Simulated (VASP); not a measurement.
# Rh (Fd-3m) in VASP: a series of runs

Rh is run at these levels: PBE; tasks: electric field gradients.

Program: VASP 6.6.1. These are calculated values, not measurements. Logs are shortened: lines on timing, memory, paths and dates and some standing lists are left out, and cuts for length are marked.

## 1. The cell of the first run

It takes space group Fd-3m (No. 227, cubic). The conventional cell has a = 5.420 Å, b = 5.420 Å, c = 5.420 Å, α = 90.00°, β = 90.00°, γ = 90.00°. Within 3.1 Å of Rh (site symmetry -43m) lie 4 Rh at 2.35 Å.

This isn't the form of Rh at room conditions, which is fcc.

## 2. Electric field gradients, PBE (19.90 Å³/atom)

File INCAR:

```
SYSTEM = Rh
ALGO     = Normal         ! electronic algorithm
EDIFF    = 1E-8           ! SCF threshold, eV
ENCUT    = 520            ! plane-wave cutoff, eV
GGA      = PE             ! functional
ISIF     = 2              ! what is computed and relaxed
ISMEAR   = -1             ! smearing method
LASPH    = .TRUE.         ! aspherical terms in the spheres
LCHARG   = .FALSE.        ! write CHGCAR
LEFG     = .TRUE.       
LREAL    = .FALSE.        ! projectors in reciprocal space
LWAVE    = .FALSE.        ! write WAVECAR
NBANDS   = 22             ! bands
NELM     = 100            ! most SCF steps
PREC     = Accurate       ! precision mode
SIGMA    = 0.08           ! smearing width, eV
```

File KPOINTS:

```
k-points
0
G
  11 11 11
  0 0 0
```

File POSCAR:

```
Rh
1.0
    0.0000000000      2.7100917468      2.7100917468
    2.7100917468      0.0000000000      2.7100917468
    2.7100917468      2.7100917468      0.0000000000
Rh
2
Direct
    0.0000000000      0.0000000000      0.0000000000
    0.2500000000      0.2500000000      0.2500000000
```

Potentials or basis: VASP PAW PBE potentials, release 64 (Rh_pv).

Started as:

```sh
cat potpaw_PBE.64/Rh_pv/POTCAR > POTCAR
mpirun -np 1 vasp_std > vasp.out
```

OUTCAR:

```text
SYSTEM = Rh
   EDIFF = 1E-8
   ENCUT = 520
   GGA = PE
   ISIF = 2
   ISMEAR = -1
   LASPH = .TRUE.
   LREAL = .FALSE.
   NELM = 100
   PREC = Accurate

 ion  position               nearest neighbor table
   1  0.000  0.000  0.000-   2 2.35   2 2.35   2 2.35   2 2.35
   2  0.250  0.250  0.250-   1 2.35   1 2.35   1 2.35   1 2.35

  LATTYP: Found a face centered cubic cell.
 ALAT       =     5.4201834936

  Lattice vectors:

 A1 = (   0.0000000000,   2.7100917468,   2.7100917468)
 A2 = (   2.7100917468,   0.0000000000,   2.7100917468)
 A3 = (   2.7100917468,   2.7100917468,   0.0000000000)

Analysis of symmetry for initial positions (statically):
=====================================================================
 Subroutine PRICEL returns:
 Original cell was already a primitive cell.

 Routine SETGRP: Setting up the symmetry group for a
 face centered cubic supercell.

 Subroutine GETGRP returns: Found 48 space group operations
 (whereof 24 operations were pure point group operations)
 out of a pool of 48 trial point group operations.

The static configuration has the point symmetry T_d .
 The point group associated with its full space group is O_h .

Analysis of symmetry for dynamics (positions and initial velocities):
=====================================================================
 Subroutine PRICEL returns:
 Original cell was already a primitive cell.

 Routine SETGRP: Setting up the symmetry group for a
 face centered cubic supercell.

 Subroutine GETGRP returns: Found 48 space group operations
 (whereof 24 operations were pure point group operations)
 out of a pool of 48 trial point group operations.

The dynamic configuration has the point symmetry T_d .
 The point group associated with its full space group is O_h .

 Subroutine INISYM returns: Found 48 space group operations
 (whereof 24 operations are pure point group operations),
 and found     1 'primitive' translations

----------------------------------------------------------------------------------------

                                     Primitive cell

  volume of cell :      39.8091

  direct lattice vectors                    reciprocal lattice vectors
[... 120 lines left out ...]
  volume of cell :       39.81
 maximum number of plane-waves:      1082
 NGX is ok and might be reduce to    30
   NGX = 15   NGY = 15   NGZ = 15

 number of electron      30.0000007 magnetization

 Free energy of the ion-electron system (eV)
  ---------------------------------------------------
  ext. energy  EPLUGINS =         0.00000000
  ---------------------------------------------------
  free energy    TOTEN  =       -12.28492220 eV

  energy without entropy =      -12.22108415  energy(sigma->0) =      -12.25300317

 E-fermi :   7.0059     XC(G=0): -11.4007

 val. band max:        7.0031269844   @ k =   0.4545   0.0909   0.0000
 cond. band min:       7.0114755776   @ k =  -0.2727   0.2727   0.0000
 fundamental gap:      0.0083485931
 Fermi energy:         7.0058553975

 k-point     1 :       0.0000    0.0000    0.0000
  band No.  band energies     occupation
      1     -40.2913      2.00000
      2     -40.2913      2.00000
      3     -40.2913      2.00000
      4     -39.5864      2.00000
      5     -39.5864      2.00000
      6     -39.5864      2.00000
[... 589 lines left out ...]
     21      18.3578      0.00000
     22      21.0282      0.00000

 [... further k-points ...]

------------------------ aborting loop because EDIFF is reached ----------------------------------------

  FORCE on cell =-STRESS in cart. coord.  units (eV):
  Direction    XX          YY          ZZ          XY          YZ          ZX
  --------------------------------------------------------------------------------------
  -------------------------------------------------------------------------------------
  Total        1.9213410      1.9213410      1.9213410     -0.0000000      0.0000000     -0.0000000
  in kB       77.3273369     77.3273369     77.3273369     -0.0000000      0.0000000     -0.0000000
  external PRESSURE =      77.3273369 kB  Pullay stress =       0.0000000 kB

 VOLUME and BASIS-vectors are now :
 -----------------------------------------------------------------------------
  energy-cutoff  :      520.00
  volume of cell :       39.81
      direct lattice vectors                 reciprocal lattice vectors
     0.000000000  2.710091747  2.710091747    -0.184495599  0.184495599  0.184495599
     2.710091747  0.000000000  2.710091747     0.184495599 -0.184495599  0.184495599
     2.710091747  2.710091747  0.000000000     0.184495599  0.184495599 -0.184495599

 POSITION                                       TOTAL-FORCE (eV/Angst)
 -----------------------------------------------------------------------------------
      0.00000      0.00000      0.00000        -0.000000      0.000000      0.000000
      1.35505      1.35505      1.35505         0.000000     -0.000000     -0.000000
 -----------------------------------------------------------------------------------
    total drift:                                0.000000     -0.000000      0.000000

  FREE ENERGIE OF THE ION-ELECTRON SYSTEM (eV)
  ---------------------------------------------------
  free  energy   TOTEN  =       -12.2849222011 eV

  energy  without entropy=      -12.2210841470  energy(sigma->0) =      -12.25300317

 Electric field gradients (V/A^2)
---------------------------------------------------------------------
 ion       V_xx      V_yy      V_zz      V_xy      V_xz      V_yz
---------------------------------------------------------------------
   1      -0.000     0.000     0.000    -0.001    -0.001    -0.001
   2       0.000     0.000     0.000    -0.001    -0.001    -0.001
---------------------------------------------------------------------

 Electric field gradients after diagonalization (V/A^2)
 (convention: |V_zz| > |V_xx| > |V_yy|)
----------------------------------------------------------------------
 ion       V_xx      V_yy      V_zz     asymmetry (V_yy - V_xx)/ V_zz
----------------------------------------------------------------------
   1       0.001     0.001    -0.002       0.000
   2       0.001     0.001    -0.002       0.000
----------------------------------------------------------------------

           NMR quadrupolar parameters

 Cq : quadrupolar parameter    Cq=e*Q*V_zz/h
 eta: asymmetry parameters     (V_yy - V_xx)/ V_zz
 Q  : nuclear electric quadrupole moment in mb (millibarn)
----------------------------------------------------------------------
 ion       Cq(MHz)       eta       Q (mb)
----------------------------------------------------------------------
   1      -0.000       0.000       1.000
   2      -0.000       0.000       1.000
----------------------------------------------------------------------
```

stdout:

```text
POSCAR found type information on POSCAR Rh
 POSCAR found :  1 types and       2 ions
 scaLAPACK will be used
 LDA part: xc-table for (Slater+PW92), standard interpolation
 POSCAR, INCAR and KPOINTS ok, starting setup
 FFT: planning ... GRIDC
 FFT: planning ... GRID_SOFT
 FFT: planning ... GRID
 WAVECAR not read
 entering main loop
ion   1

ion   2
```

Wall time 88 s (1 thread of AMD EPYC 7R13, shared host); peak memory 0.16 GiB.

Results:

- Free energy: -12.2849 eV
- Pressure: 7.7 GPa
- Band gap on the k mesh: zero (bands 15 and 16 overlap by 1.21 eV)
- Largest electric field gradient by atom: zero within the noise of the run

Caveat: the cell stands under pressure.

## 3. Electric field gradients, PBE (20.43 Å³/atom)

This run uses another cell than the first one, of 20.43 Å³/atom.

File INCAR:

```
PREC = Accurate
ENCUT = 520
EDIFF = 1E-8
ISMEAR = -1
SIGMA = 0.08
LREAL = F
LASPH = T
NELM = 80
ALGO = Normal
ISIF = 2
LWAVE = F
LCHARG = F
GGA = PE
LEFG = T
NBANDS = 22
```

File KPOINTS:

```
Automatic mesh
0
Gamma
  11 11 11
```

File POSCAR:

```
Rh
1.0
    0.0000000000      2.7336589449      2.7336589449
    2.7336589449      0.0000000000      2.7336589449
    2.7336589449      2.7336589449      0.0000000000
Rh
2
Direct
    0.0000000000      0.0000000000      0.0000000000
    0.2500000000      0.2500000000      0.2500000000
```

Potentials or basis: VASP PAW PBE potentials, release 64 (Rh_pv).

Started as:

```sh
cat potpaw_PBE.64/Rh_pv/POTCAR > POTCAR
mpirun -np 1 vasp_std > vasp.out
```

OUTCAR:

```text
PREC = Accurate
   ENCUT = 520
   EDIFF = 1E-8
   ISMEAR = -1
   LREAL = F
   LASPH = T
   NELM = 80
   ISIF = 2
   GGA = PE

 ion  position               nearest neighbor table
   1  0.000  0.000  0.000-   2 2.37   2 2.37   2 2.37   2 2.37
   2  0.250  0.250  0.250-   1 2.37   1 2.37   1 2.37   1 2.37

  LATTYP: Found a face centered cubic cell.
 ALAT       =     5.4673178898

  Lattice vectors:

 A1 = (   0.0000000000,   2.7336589449,   2.7336589449)
 A2 = (   2.7336589449,   0.0000000000,   2.7336589449)
 A3 = (   2.7336589449,   2.7336589449,   0.0000000000)

Analysis of symmetry for initial positions (statically):
=====================================================================
 Subroutine PRICEL returns:
 Original cell was already a primitive cell.

 Routine SETGRP: Setting up the symmetry group for a
 face centered cubic supercell.

 Subroutine GETGRP returns: Found 48 space group operations
 (whereof 24 operations were pure point group operations)
 out of a pool of 48 trial point group operations.

The static configuration has the point symmetry T_d .
 The point group associated with its full space group is O_h .

Analysis of symmetry for dynamics (positions and initial velocities):
=====================================================================
 Subroutine PRICEL returns:
 Original cell was already a primitive cell.

 Routine SETGRP: Setting up the symmetry group for a
 face centered cubic supercell.

 Subroutine GETGRP returns: Found 48 space group operations
 (whereof 24 operations were pure point group operations)
 out of a pool of 48 trial point group operations.

The dynamic configuration has the point symmetry T_d .
 The point group associated with its full space group is O_h .

 Subroutine INISYM returns: Found 48 space group operations
 (whereof 24 operations are pure point group operations),
 and found     1 'primitive' translations

----------------------------------------------------------------------------------------

                                     Primitive cell

  volume of cell :      40.8567

  direct lattice vectors                    reciprocal lattice vectors
     0.000000000  2.733658945  2.733658945    -0.182905040  0.182905040  0.182905040
     2.733658945  0.000000000  2.733658945     0.182905040 -0.182905040  0.182905040
     2.733658945  2.733658945  0.000000000     0.182905040  0.182905040 -0.182905040

  length of vectors
     3.865977555  3.865977555  3.865977555     0.316800823  0.316800823  0.316800823

  position of ions in fractional coordinates (direct lattice)
     0.000000000  0.000000000  0.000000000
     0.250000000  0.250000000  0.250000000

  ion indices of the primitive-cell ions
   primitive index   ion index
                 1           1
                 2           2

----------------------------------------------------------------------------------------

 KPOINTS: Automatic mesh

Automatic generation of k-mesh.
 Grid dimensions read from file:
 generate k-points for:   11   11   11

 Generating k-lattice:
[... 68 lines left out ...]
   ISIF   =      2    stress and relaxation
   ISYM   =      2    0-nonsym 1-usesym 2-fastsym
   POTIM  = 0.5000    time-step for ionic-motion
   TEBEG  =    0.0;   TEEND  =   0.0 temperature during run
   PSTRESS=    0.0 pullay stress
   NELECT =      30.0000    total number of electrons
   NUPDOWN=      -1.0000    fix difference up-down
   EMIN   =  10.00;   EMAX   =-10.00  energy-range for DOS
   EFERMI =   0.00;   METHOD = LEGACY
   ISMEAR =    -1;   SIGMA  =   0.08  broadening in eV -4-tet -1-fermi 0-gaus
   EFERMI_NEDOS =   21; number of points for ismear=-14 and -15
   IALGO  =     38    algorithm
   IMIX   =      4    mixing-type and parameters
     AMIX     =   0.40;   BMIX     =  1.00
     AMIX_MAG =   1.60;   BMIX_MAG =  1.00
  volume/ion in A,a.u.               =      20.43       137.86
  Fermi-wavevector in a.u.,A,eV,Ry     =   1.476933  2.790999 29.678828  2.181332
  Thomas-Fermi vector in A             =   2.591399
   LORBIT       =      0    0 simple, 1 ext, 2 COOP (PROOUT), +10 PAW based schemes
   GGA     = PE    functional components
   LHFCALC =     F    Hartree Fock is set to
   AEXX    =    0.0000 exact exchange contribution
   IVDW    =     0    specifies the selected vdW correction
   LEPSILON=     F    determine dielectric tensor
   LRPA    =     F    only Hartree local field effects (RPA)
 non-spin polarized calculation
  energy-cutoff  :      520.00
  volume of cell :       40.86
 maximum number of plane-waves:      1115
 NGX is ok and might be reduce to    30
   NGX = 15   NGY = 15   NGZ = 15

 number of electron      30.0000009 magnetization

 Free energy of the ion-electron system (eV)
  ---------------------------------------------------
  ext. energy  EPLUGINS =         0.00000000
  ---------------------------------------------------
  free energy    TOTEN  =       -12.32224136 eV

  energy without entropy =      -12.25542009  energy(sigma->0) =      -12.28883073

 E-fermi :   6.6641     XC(G=0): -11.2537

 val. band max:        6.6608706580   @ k =  -0.4545   0.3636   0.1818
 cond. band min:       6.6765042261   @ k =  -0.2727   0.2727   0.0000
 fundamental gap:      0.0156335681
 Fermi energy:         6.6640818344

 k-point     1 :       0.0000    0.0000    0.0000
  band No.  band energies     occupation
      1     -40.5290      2.00000
      2     -40.5290      2.00000
      3     -40.5290      2.00000
      4     -39.8748      2.00000
      5     -39.8748      2.00000
      6     -39.8748      2.00000
[... 589 lines left out ...]
     21      17.8340      0.00000
     22      20.5633      0.00000

 [... further k-points ...]

------------------------ aborting loop because EDIFF is reached ----------------------------------------

  FORCE on cell =-STRESS in cart. coord.  units (eV):
  Direction    XX          YY          ZZ          XY          YZ          ZX
  --------------------------------------------------------------------------------------
  -------------------------------------------------------------------------------------
  Total        0.9310337      0.9310337      0.9310337     -0.0000000      0.0000000      0.0000000
  in kB       36.5100988     36.5100988     36.5100988     -0.0000000      0.0000000      0.0000000
  external PRESSURE =      36.5100988 kB  Pullay stress =       0.0000000 kB

 VOLUME and BASIS-vectors are now :
 -----------------------------------------------------------------------------
  energy-cutoff  :      520.00
  volume of cell :       40.86
      direct lattice vectors                 reciprocal lattice vectors
     0.000000000  2.733658945  2.733658945    -0.182905040  0.182905040  0.182905040
     2.733658945  0.000000000  2.733658945     0.182905040 -0.182905040  0.182905040
     2.733658945  2.733658945  0.000000000     0.182905040  0.182905040 -0.182905040

 POSITION                                       TOTAL-FORCE (eV/Angst)
 -----------------------------------------------------------------------------------
      0.00000      0.00000      0.00000         0.000000     -0.000000     -0.000000
      1.36683      1.36683      1.36683        -0.000000      0.000000      0.000000
 -----------------------------------------------------------------------------------
    total drift:                                0.000000      0.000000      0.000000

  FREE ENERGIE OF THE ION-ELECTRON SYSTEM (eV)
  ---------------------------------------------------
  free  energy   TOTEN  =       -12.3222413611 eV

  energy  without entropy=      -12.2554200941  energy(sigma->0) =      -12.28883073

 Electric field gradients (V/A^2)
---------------------------------------------------------------------
 ion       V_xx      V_yy      V_zz      V_xy      V_xz      V_yz
---------------------------------------------------------------------
   1       0.000     0.000    -0.000    -0.000    -0.000    -0.000
   2       0.000    -0.000    -0.000    -0.000    -0.000    -0.000
---------------------------------------------------------------------

 Electric field gradients after diagonalization (V/A^2)
 (convention: |V_zz| > |V_xx| > |V_yy|)
----------------------------------------------------------------------
 ion       V_xx      V_yy      V_zz     asymmetry (V_yy - V_xx)/ V_zz
----------------------------------------------------------------------
   1       0.000     0.000    -0.000       0.000
   2       0.000     0.000    -0.000       0.000
----------------------------------------------------------------------

           NMR quadrupolar parameters

 Cq : quadrupolar parameter    Cq=e*Q*V_zz/h
 eta: asymmetry parameters     (V_yy - V_xx)/ V_zz
 Q  : nuclear electric quadrupole moment in mb (millibarn)
----------------------------------------------------------------------
 ion       Cq(MHz)       eta       Q (mb)
----------------------------------------------------------------------
   1      -0.000       0.000       1.000
   2      -0.000       0.000       1.000
----------------------------------------------------------------------
```

Wall time 91 s (1 thread of AMD EPYC 7R13, shared host); peak memory 0.16 GiB.

Results:

| Quantity | Value |
| --- | --- |
| Free energy | -12.3222 eV |
| Pressure | 3.7 GPa |
| Band gap on the k mesh | zero (bands 15 and 16 overlap by 1.16 eV) |
| Largest electric field gradient by atom | zero within the noise of the run |

Caveat: the cell stands under pressure.

(Part 1 of 3 ends here.)
